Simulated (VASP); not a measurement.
Wanted: the native input for a VASP 6.6.1 run.

| Item | Value |
| --- | --- |
| Task | single point |
| Functional | PBE |
| Potentials or basis | VASP PAW PBE potentials, release 64 (Si, O) |
| Cutoff | 520 eV |
| k mesh | 2 × 2 × 1, shifted |
| Occupations | fermi-dirac, width 0.0259 eV |
| Spin | no spin polarisation |
| Dipole correction | no |
| Further INCAR settings | LREAL = Auto; ALGO = Normal; EDIFF = 1e-06; NBANDS = 82 |

The structure of SiO2 lies in POSCAR:

```
SiO2
1.0
    6.6451950459      0.0000000000      0.0000000000
    0.0000000000      6.6451950459      0.0000000000
    0.0000000000      0.0000000000      8.2963837981
Si O
8 16
Direct
    0.5133552855      0.8675044089      0.4777669520
    0.5643584536      0.8543010342      0.9760770713
    0.8037308105      0.6583258986      0.6666185093
    0.2902507732      0.5733926504      0.6610510234
    0.7920735153      0.5656094327      0.1733046632
    0.4901755295      0.3304887193      0.9790731959
    0.2762695432      0.6358246780      0.1805396226
    0.5752162237      0.3545629562      0.4825965261
    0.6944699092      0.7703224608      0.8147094161
    0.7060767920      0.4269903262      0.6391536516
    0.7004378303      0.7810586392      0.1281969381
    0.5227011361      0.0936330681      0.9713967189
    0.7275411732      0.4170818134      1.0135276049
    0.6892796928      0.4580130424      0.3298180348
    0.3418238267      0.4394304426      0.5035643362
    0.3774736456      0.7922417572      0.6342864708
    0.3366388773      0.7708202641      1.0135336316
    0.3946838252      0.7686134063      0.3267211433
    0.3737605868      0.4388721444      0.8244313627
    0.0343950777      0.6097873685      0.2067244045
    0.5412598088      0.1090425480      0.4605891064
    0.7463953978      0.7932731791      0.5039451045
    0.3648889135      0.4085204394      0.1352602564
    0.0411765190      0.6081853086      0.6752185213
```

This cell differs from its parent crystal: dynamics (nvt langevin) at 300 K, volume x 1.03, from the last frame before.

These files were run (other wordings do the same):

INCAR

```
ALGO = Normal
EDIFF = 1E-6
ENCUT = 520
GGA = PE
ISIF = 2
ISMEAR = -1
LASPH = T
LCHARG = F
LREAL = Auto
LWAVE = F
NBANDS = 82
NELM = 80
PREC = Accurate
SIGMA = 0.0259
```

KPOINTS

```
Automatic mesh
0
Gamma
  2 2 1
  0.5 0.5 0
```

Potentials or basis: VASP PAW PBE potentials, release 64 (Si, O).

The run is started by

```console
$ cat potpaw_PBE.64/Si/POTCAR potpaw_PBE.64/O/POTCAR > POTCAR
$ mpirun -np 1 vasp_std > vasp.out
```

Results of the run:

The pressure is -1.8 GPa and the largest force is 4.144 eV/Å. The band gap on the k mesh is 5.69 eV (least direct gap 5.70 eV).

Caveat: the k points lie up to 0.76 Å⁻¹ apart; the atoms stand as in a frame of molecular dynamics; a shifted mesh leaves out Γ, where band edges can lie; forces of over 1 eV/Å act on the atoms, so gaps and moduli don't describe the material at rest.

It took 3.1 min on 1 thread of Intel Xeon 8259CL, with other jobs on the host, peak memory 0.36 GiB.
